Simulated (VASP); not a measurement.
# NaTi12 (a cell with a defect) in VASP: relaxation of the atoms with LDA

Aim: the relaxation of the atoms of NaTi12 (a cell with a defect) with LDA.

Everything below comes from runs of VASP 6.6.1. Logs are shortened: lines on timing, memory, paths and dates and some standing lists are left out, and cuts for length are marked.

### Step 1. The cell of the first run

The cell holds a defect, 13 atoms: a = 5.900 Å, b = 8.850 Å, c = 4.685 Å, α = 90.00°, β = 90.00°, γ = 120.00°.

### Step 2. Relaxation of the atoms, LDA

INCAR

```
ALGO = Normal ; EDIFF = 1E-6
EDIFFG = -0.08 ; ENCUT = 520
GGA = CA ; IBRION = 2
ISIF = 2 ; ISMEAR = -1
KPAR = 2 ; LASPH = T
LCHARG = F ; LREAL = F
LWAVE = F ; NELM = 60
NSW = 45 ; PREC = Accurate
SIGMA = 0.15
```

KPOINTS

```
k-points
0
Gamma
  2 2 2
```

POSCAR

```
NaTi12
1.0
    5.9000000000      0.0000000000      0.0000000000
   -4.4250000000      7.6643250000      0.0000000000
    0.0000000000      0.0000000000      4.6846000000
Ti Na
12 1
Direct
    0.0000000000      0.0000000000      0.0000000000
    0.1666667000      0.2222222000      0.5000000000
    0.0000000000      0.3333333000      0.0000000000
    0.1666667000      0.5555556000      0.5000000000
    0.0000000000      0.6666667000      0.0000000000
    0.1666667000      0.8888889000      0.5000000000
    0.5000000000      0.0000000000      0.0000000000
    0.6666667000      0.2222222000      0.5000000000
    0.5000000000      0.3333333000      0.0000000000
    0.6666667000      0.5555556000      0.5000000000
    0.5000000000      0.6666667000      0.0000000000
    0.6666667000      0.8888889000      0.5000000000
    0.3440431000      0.7785192000      0.7694934000
```

Potentials or basis: VASP PAW LDA potentials, release 64 (Ti_sv, Na_pv).

Run with:

```console
cat potpaw_LDA.64/Ti_sv/POTCAR potpaw_LDA.64/Na_pv/POTCAR > POTCAR
mpirun -np 2 vasp_std > vasp.out
```

OUTCAR:

```text
EDIFF = 1E-6
   EDIFFG = -0.08
   ENCUT = 520
   GGA = CA
   IBRION = 2
   ISIF = 2
   ISMEAR = -1
   LASPH = T
   LREAL = F
   NELM = 60
   NSW = 45
   PREC = Accurate

 ion  position               nearest neighbor table
   1  0.000  0.000  0.000-  12 2.90  12 2.90   2 2.90   2 2.90   6 2.90   6 2.90
   2  0.167  0.222  0.500-   9 2.90   9 2.90   1 2.90   1 2.90   3 2.90   3 2.90
   3  0.000  0.333  0.000-   8 2.90   8 2.90   2 2.90   2 2.90   4 2.90   4 2.90
   4  0.167  0.556  0.500-  13 2.13  11 2.90  11 2.90   5 2.90   5 2.90   3 2.90   3 2.90
   5  0.000  0.667  0.000-  13 2.06  10 2.90  10 2.90   6 2.90   6 2.90   4 2.90   4 2.90
   6  0.167  0.889  0.500-  13 2.16   7 2.90   7 2.90   5 2.90   5 2.90   1 2.90   1 2.90
   7  0.500  0.000  0.000-  13 2.01   6 2.90   6 2.90   8 2.90   8 2.90  12 2.90  12 2.90
   8  0.667  0.222  0.500-   3 2.90   3 2.90   7 2.90   7 2.90   9 2.90   9 2.90
   9  0.500  0.333  0.000-   2 2.90   2 2.90   8 2.90   8 2.90  10 2.90  10 2.90
  10  0.667  0.556  0.500-   5 2.90   5 2.90  11 2.90  11 2.90   9 2.90   9 2.90
  11  0.500  0.667  0.000-  13 1.98   4 2.90   4 2.90  12 2.90  12 2.90  10 2.90  10 2.90
  12  0.667  0.889  0.500-  13 2.08   1 2.90   1 2.90  11 2.90  11 2.90   7 2.90   7 2.90
  13  0.344  0.779  0.769-  11 1.98   7 2.01   5 2.06  12 2.08   4 2.13   6 2.16

  LATTYP: Found a simple monoclinic cell.
 ALAT       =     5.9000000000
 B/A-ratio  =     0.7940000000
 C/A-ratio  =     1.3228756849
 COS(beta)  =    -0.1889822323

  Lattice vectors:

 A1 = (   5.9000000000,   0.0000000000,   0.0000000000)
 A2 = (   0.0000000000,   0.0000000000,   4.6846000000)
 A3 = (  -1.4750000000,  -7.6643250000,   0.0000000000)

Analysis of symmetry for initial positions (statically):
=====================================================================
 Subroutine PRICEL returns:
 Original cell was already a primitive cell.

 Routine SETGRP: Setting up the symmetry group for a
 simple monoclinic supercell.

 Subroutine GETGRP returns: Found  1 space group operations
 (whereof  1 operations were pure point group operations)
 out of a pool of  4 trial point group operations.

The static configuration has the point symmetry C_1 .

Analysis of symmetry for dynamics (positions and initial velocities):
=====================================================================
 Subroutine PRICEL returns:
 Original cell was already a primitive cell.

 Routine SETGRP: Setting up the symmetry group for a
 simple monoclinic supercell.

 Subroutine GETGRP returns: Found  1 space group operations
 (whereof  1 operations were pure point group operations)
 out of a pool of  4 trial point group operations.

The dynamic configuration has the point symmetry C_1 .

 Subroutine INISYM returns: Found  1 space group operations
 (whereof  1 operations are pure point group operations),
 and found     1 'primitive' translations

----------------------------------------------------------------------------------------

                                     Primitive cell

  volume of cell :     211.8354

  direct lattice vectors                    reciprocal lattice vectors
     5.900000000  0.000000000  0.000000000     0.169491525  0.097855976  0.000000000
    -4.425000000  7.664325000  0.000000000     0.000000000  0.130474634  0.000000000
     0.000000000  0.000000000  4.684600000     0.000000000  0.000000000  0.213465397

  length of vectors
     5.900000000  8.850000153  4.684600000     0.195711955  0.130474634  0.213465397

  position of ions in fractional coordinates (direct lattice)
     0.000000000  0.000000000  0.000000000
     0.166666700  0.222222200  0.500000000
     0.000000000  0.333333300  0.000000000
     0.166666700  0.555555600  0.500000000
     0.000000000  0.666666700  0.000000000
     0.166666700  0.888888900  0.500000000
     0.500000000  0.000000000  0.000000000
     0.666666700  0.222222200  0.500000000
     0.500000000  0.333333300  0.000000000
     0.666666700  0.555555600  0.500000000
     0.500000000  0.666666700  0.000000000
     0.666666700  0.888888900  0.500000000
     0.344043100  0.778519200  0.769493400

  ion indices of the primitive-cell ions
   primitive index   ion index
                 1           1
                 2           2
[... 30 lines left out ...]
  Shift w.r.t. Gamma in fractional coordinates (k-lattice)
     0.000000000  0.000000000  0.000000000

 Subroutine IBZKPT returns following result:
 ===========================================

 Found      8 irreducible k-points:

 Following reciprocal coordinates:
            Coordinates               Weight
  0.000000  0.000000  0.000000      1.000000
  0.500000  0.000000  0.000000      1.000000
  0.000000  0.500000  0.000000      1.000000
  0.500000  0.500000  0.000000      1.000000
  0.000000  0.000000  0.500000      1.000000
  0.500000  0.000000  0.500000      1.000000
  0.000000  0.500000  0.500000      1.000000
  0.500000  0.500000  0.500000      1.000000
   k-points           NKPTS =      8   k-points in BZ     NKDIM =      8   number of bands    NBANDS=     90
   number of dos      NEDOS =    301   number of ions     NIONS =     13
   total plane-waves  NPLWV = 120960
   dimension x,y,z NGX =    48 NGY =   70 NGZ =   36
   dimension x,y,z NGXF=    96 NGYF=  140 NGZF=   72
   ions per type =              12   1
   NGX,Y,Z   is equivalent  to a cutoff of  13.53, 13.15, 12.78 a.u.
   NGXF,Y,Z  is equivalent  to a cutoff of  27.05, 26.30, 25.55 a.u.
 SYSTEM =  unknown system
   PREC   = accura    normal or accurate (medium, high low for compatibility)
   ISTART =      0    job   : 0-new  1-cont  2-samecut
   ICHARG =      2    charge: 1-file 2-atom 10-const
   ISPIN  =      1    spin polarized calculation?
   LNONCOLLINEAR =      F non collinear calculations
   LSORBIT =      F    spin-orbit coupling
   LASPH  =      T    aspherical Exc in radial PAW
   ENCUT  =  520.0 eV  38.22 Ry    6.18 a.u.  10.97 16.46  8.71*2*pi/ulx,y,z
   NELM   =     60;   NELMIN=  2; NELMDL= -5     # of ELM steps
   EDIFF  = 0.1E-05   stopping-criterion for ELM
   LREAL  =      F    real-space projection
   EDIFFG = -.8E-01   stopping-criterion for IOM
   NSW    =     45    number of steps for IOM
   IBRION =      2    ionic relax: 0-MD 1-quasi-New 2-CG
   NFREE  =      1    steps in history (QN), initial steepest desc. (CG)
   ISIF   =      2    stress and relaxation
   ISYM   =      2    0-nonsym 1-usesym 2-fastsym
   POTIM  = 0.5000    time-step for ionic-motion
   TEBEG  =    0.0;   TEEND  =   0.0 temperature during run
   PSTRESS=    0.0 pullay stress
   NELECT =     151.0000    total number of electrons
   NUPDOWN=      -1.0000    fix difference up-down
   EMIN   =  10.00;   EMAX   =-10.00  energy-range for DOS
   EFERMI =   0.00;   METHOD = LEGACY
   ISMEAR =    -1;   SIGMA  =   0.15  broadening in eV -4-tet -1-fermi 0-gaus
   EFERMI_NEDOS =   21; number of points for ismear=-14 and -15
   IALGO  =     38    algorithm
   IMIX   =      4    mixing-type and parameters
     AMIX     =   0.40;   BMIX     =  1.00
     AMIX_MAG =   1.60;   BMIX_MAG =  1.00
  volume/ion in A,a.u.               =      16.30       109.96
  Fermi-wavevector in a.u.,A,eV,Ry     =   1.462405  2.763545 29.097806  2.138628
  Thomas-Fermi vector in A             =   2.578622
   LORBIT       =      0    0 simple, 1 ext, 2 COOP (PROOUT), +10 PAW based schemes
   GGA     = CA    functional components
   LHFCALC =     F    Hartree Fock is set to
   AEXX    =    0.0000 exact exchange contribution
   IVDW    =     0    specifies the selected vdW correction
   LEPSILON=     F    determine dielectric tensor
   LRPA    =     F    only Hartree local field effects (RPA)
 conjugate gradient relaxation of ions
 non-spin polarized calculation
  energy-cutoff  :      520.00
  volume of cell :      211.84
 maximum number of plane-waves:      5724
 NGX is ok and might be reduce to    48

--------------------------------------- Ionic step        1  -------------------------------------------

 number of electron     151.0000002 magnetization

 Free energy of the ion-electron system (eV)
  ---------------------------------------------------
  ext. energy  EPLUGINS =         0.00000000
  ---------------------------------------------------
  free energy    TOTEN  =       -93.81907462 eV

  energy without entropy =      -92.50818411  energy(sigma->0) =      -93.16362937

------------------------ aborting loop because EDIFF is reached ----------------------------------------

  FORCE on cell =-STRESS in cart. coord.  units (eV):
  Direction    XX          YY          ZZ          XY          YZ          ZX
  --------------------------------------------------------------------------------------
  -------------------------------------------------------------------------------------
  Total        5.8772985      6.3627469      7.2049713     -0.3194629     -0.0726775      0.2493241
  in kB       44.4518554     48.1234540     54.4934620     -2.4161979     -0.5496827      1.8857164
  external PRESSURE =      49.0229238 kB  Pullay stress =       0.0000000 kB
[... 122 lines left out ...]
  FREE ENERGIE OF THE ION-ELECTRON SYSTEM (eV)
  ---------------------------------------------------
  free  energy   TOTEN  =       -99.0795037153 eV

  energy  without entropy=      -97.7762640317  energy(sigma->0) =      -98.42788387

[... ionic steps 4 to 16 ...]

--------------------------------------- Ionic step       17  -------------------------------------------

 number of electron     151.0000007 magnetization

------------------------ aborting loop because EDIFF is reached ----------------------------------------
[... 89 lines left out ...]
--------------------------------------- Ionic step       19  -------------------------------------------

 number of electron     151.0000007 magnetization

 Free energy of the ion-electron system (eV)
  ---------------------------------------------------
  ext. energy  EPLUGINS =         0.00000000
  ---------------------------------------------------
  free energy    TOTEN  =      -100.48609307 eV

  energy without entropy =      -99.29221731  energy(sigma->0) =      -99.88915519

 E-fermi :   8.1138     XC(G=0): -11.8773

 val. band max:        8.1085396789   @ k =   0.5000   0.5000   0.5000
 cond. band min:       8.1304527384   @ k =   0.5000   0.5000   0.5000
 fundamental gap:      0.0219130595
 Fermi energy:         8.1138104026

 k-point     1 :       0.0000    0.0000    0.0000
  band No.  band energies     occupation
      1     -47.7985      2.00000
      2     -47.7680      2.00000
      3     -47.6922      2.00000
      4     -47.6149      2.00000
      5     -47.5773      2.00000
      6     -47.5485      2.00000
[... 709 lines left out ...]
     86       9.2241      0.00122
     87       9.3364      0.00058
 [bands above 87 left out]

------------------------ aborting loop because EDIFF is reached ----------------------------------------

  FORCE on cell =-STRESS in cart. coord.  units (eV):
  Direction    XX          YY          ZZ          XY          YZ          ZX
  --------------------------------------------------------------------------------------
  -------------------------------------------------------------------------------------
  Total       -0.0287092      1.0477192      6.9129910     -0.6068596     -0.9258104      1.0863682
  in kB       -0.2171364      7.9242297     52.2851233     -4.5898697     -7.0021950      8.2165440
  external PRESSURE =      19.9974055 kB  Pullay stress =       0.0000000 kB
[... 28 lines left out ...]
  FREE ENERGIE OF THE ION-ELECTRON SYSTEM (eV)
  ---------------------------------------------------
  free  energy   TOTEN  =      -100.4860930698 eV

  energy  without entropy=      -99.2922173058  energy(sigma->0) =      -99.88915519

 reached required accuracy - stopping structural energy minimisation
```

Wall time 29 min (2 MPI ranks of Intel Xeon Platinum 8259CL at 2.50GHz (Skylake/Cascade Lake), shared host); peak memory 0.33 GiB.

What came out:

| Quantity | Value |
| --- | --- |
| Free energy | -100.4861 eV |
| Energy gained by relaxing | 512.8 meV/atom |
| Ionic steps | 19 |
| Pressure after relaxing | 2.0 GPa |
| Largest force after relaxing | 0.067 eV/Å |
| Band gap on the k mesh | zero (an odd number of electrons rules out a gap without spin polarisation) |

Forces in eV/Å, atoms in the order of the input:
```
Ti  -0.043 -0.012  0.021
Ti   0.000 -0.003 -0.026
Ti  -0.005  0.050 -0.044
Ti  -0.043 -0.011 -0.043
Ti  -0.018  0.004 -0.031
Ti   0.009 -0.002 -0.021
Ti   0.036  0.000  0.037
Ti   0.021 -0.033  0.047
Ti  -0.009 -0.012  0.016
Ti   0.037  0.005 -0.018
Ti  -0.005  0.004  0.030
Ti   0.024  0.011  0.027
Na  -0.002 -0.001  0.006
```

Step by step:
```tsv
step	energy change (eV)	largest force (eV/Å)	pressure (GPa)
1	0.0000	6.1732	4.90
2	-4.8344	1.9563	2.05
3	-5.2604	2.6999	4.06
4	-5.3664	2.2206	3.17
5	-5.8622	1.2014	2.74
6	-6.0340	1.0536	2.74
7	-6.3116	0.6904	2.48
8	-6.4464	0.6690	2.35
9	-6.5611	0.2937	2.25
10	-6.5647	0.3033	2.25
11	-6.6011	0.2535	2.19
12	-6.6172	0.2651	2.16
13	-6.6419	0.1540	2.08
14	-6.6437	0.1545	2.06
15	-6.6516	0.1197	2.06
16	-6.6523	0.1293	2.06
17	-6.6588	0.0897	2.04
18	-6.6631	0.0990	2.00
19	-6.6670	0.0670	2.00
```

Final structure:
```
Ti Na
1.0
     5.90000    0.00000    0.00000
    -4.42500    7.66432    0.00000
     0.00000    0.00000    4.68460
Ti Na
12 1
Direct
  0.01131 0.99843 0.91323
  0.14982 0.21788 0.44017
  0.02688 0.33609 0.94890
  0.11790 0.50286 0.44685
  0.94649 0.63787 0.08746
  0.14816 0.91463 0.41426
  0.55209 0.05328 0.05690
  0.64118 0.21970 0.55470
  0.51769 0.33758 0.06386
  0.65723 0.55736 0.58921
  0.52047 0.64130 0.08673
  0.72121 0.91647 0.41564
  0.33361 0.77841 0.75158
```

Caveat: the k points lie up to 0.67 Å⁻¹ apart, too coarse for converged energies and pressures of a metal; the relaxation stopped at a loose force limit of 0.08 eV/Å, so its end isn't a converged minimum.

The gap in the log of VASP goes by the Fermi energy; the results here count the filled bands.